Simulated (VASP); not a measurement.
The system is Y3SiC.

```
Y Si C
1.0
    -0.00656   -0.10202    4.88874
     6.73082   -0.08801   -0.00907
    -0.08801    6.76972   -0.14106
Y Si C
6 2 2
Cartesian
  5.4205 2.0167 0.0465
  4.5350 5.2729 -0.1740
  3.3745 3.3632 2.2792
  1.3771 4.5498 -0.0059
  1.8184 1.2686 0.0038
  0.0071 -0.0833 2.2793
  0.0102 3.3142 2.4688
  3.3170 0.0798 2.3181
  3.3459 3.4389 -0.0490
  0.0309 -0.0390 0.0852
```

```yaml
Program: VASP 6.6.1
Task: relaxation of cell and atoms
Functional: PBE
Potentials_or_basis: VASP PAW PBE potentials, release 64 (Y_sv, Si, C)
Cutoff: 600 eV
k_mesh: 4 × 4 × 4
Occupations: gaussian, width 0.2 eV
Spin: no spin polarisation
```

At the start: pressure 1.9 GPa; volume 22.26 Å³/atom.

Task: How do energy, volume and symmetry change on relaxing?

Result: Over 26 steps the energy falls by 125.4 meV/atom and the volume is 22.07 Å³/atom (-0.9 %); space group P1 (No. 1, to 0.1 Å) before, P4/mbm (No. 127, to 0.1 Å).

The path:
```tsv
step	energy change (eV)	largest force (eV/Å)	pressure (GPa)	volume (Å³)
1	0.0000	2.7518	1.88	222.62
2	-0.9467	0.6817	-3.31	231.06
3	-0.9561	0.5199	-3.70	232.11
4	-1.1307	0.7432	1.94	216.44
5	-1.1587	0.5691	0.26	220.45
6	-1.2023	0.3850	0.18	220.52
7	-1.2194	0.2484	0.15	220.57
8	-1.2345	0.1724	-0.19	221.37
9	-1.2381	0.1533	-0.42	221.98
10	-1.2436	0.1182	0.40	219.87
11	-1.2437	0.1186	0.29	220.16
12	-1.2491	0.0683	0.12	220.57
13	-1.2501	0.0726	0.02	220.85
14	-1.2516	0.0408	-0.07	221.06
15	-1.2519	0.0354	-0.13	221.19
16	-1.2521	0.0344	0.21	220.34
17	-1.2524	0.0339	0.07	220.70
18	-1.2527	0.0307	0.00	220.86
19	-1.2527	0.0301	-0.01	220.91
20	-1.2530	0.0274	-0.02	220.92
21	-1.2532	0.0320	-0.04	220.95
22	-1.2534	0.0309	-0.01	220.89
23	-1.2537	0.0280	0.06	220.70
24	-1.2536	0.0258	0.21	220.31
25	-1.2537	0.0264	0.12	220.54
26	-1.2539	0.0214	0.08	220.67
```

Final structure:
```cif
data_structure
_symmetry_space_group_name_H-M 'P 1'
_symmetry_Int_Tables_number 1
_cell_length_a 4.8677
_cell_length_b 6.7340
_cell_length_c 6.7320
_cell_angle_alpha 89.997
_cell_angle_beta 89.983
_cell_angle_gamma 89.998
_cell_volume 220.67
loop_
_atom_site_label
_atom_site_type_symbol
_atom_site_fract_x
_atom_site_fract_y
_atom_site_fract_z
_atom_site_occupancy
Y1 Y 0.99945 0.80160 0.30192 1
Y2 Y 0.00009 0.69676 0.80325 1
Y3 Y 0.50012 0.49992 0.50014 1
Y4 Y 0.99970 0.19716 0.69712 1
Y5 Y 0.00081 0.30161 0.19803 1
Y6 Y 0.50012 0.99997 0.99940 1
Si1 Si 0.49909 0.00168 0.49820 1
Si2 Si 0.50061 0.50113 0.00184 1
C1 C 0.99998 0.50023 0.50073 1
C2 C 0.00003 0.99993 0.99937 1
```

Run time: the PBE cell relaxation behind this (10 atoms in its input) took 59 min of wall time on one NVIDIA H100 GPU, with one MPI rank of AMD EPYC 7R13 (Zen 3). Launch command: `mpirun -np 1 vasp_std > vasp.out`. The host and GPU were shared with other jobs, which can slow a run.
